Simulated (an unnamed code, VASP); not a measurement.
**One calculation of CaSe, two programs**

```
Ca Se
1.0
     5.00568    0.00000    0.00000
    -2.50284    4.33504    0.00000
     0.00000    0.00000    5.87554
Ca Se
2 2
Cartesian
  0.0000 2.8900 1.4689
  2.5028 1.4450 4.4067
  2.5028 1.4450 1.4689
  0.0000 2.8900 4.4067
```

Alike in both runs: task single point; functional PBE; k mesh 6 × 6 × 4; no spin polarisation.

```csv
,VASP,unnamed code
version,VASP 6.6.1,unnamed code
potentials or method,"VASP PAW PBE potentials, release 64 (Ca_sv, Se)","plane waves, PAW"
plane-wave cutoff (eV),520,420
occupations,"gaussian, width 0.01 eV",fixed
valence electrons in the cell,32,52
```

```csv
,VASP,unnamed code,unnamed code less VASP
gap on the k mesh at the Fermi level (eV),2.44,2.45,+0.009
pressure (GPa),0.6,0.5,-0.13
```

VASP's potentials hold 32 valence electrons a cell and the unnamed code's 52, so a difference there can come from the potentials and not from the codes.

Time and hardware:

|  | VASP | unnamed code |
| --- | --- | --- |
| wall time | not given | 3.3 s |
| run on | 1 core | 2 threads |
| processor | AMD EPYC 7R13 (Zen 3) | Arm Neoverse V1 |
| launch command | `mpirun -np 1 vasp_std > vasp.out` | `dft run input.yaml --threads 2 --pin off --max-ram 2764MiB --backend cpu --events-out ev --progress --plain --runs-dir out` |

Each time is that of a single run on a shared host, so it is rough. A run may also have computed things that aren't shown. The unnamed code was a development build. These times show the scale of the cost.
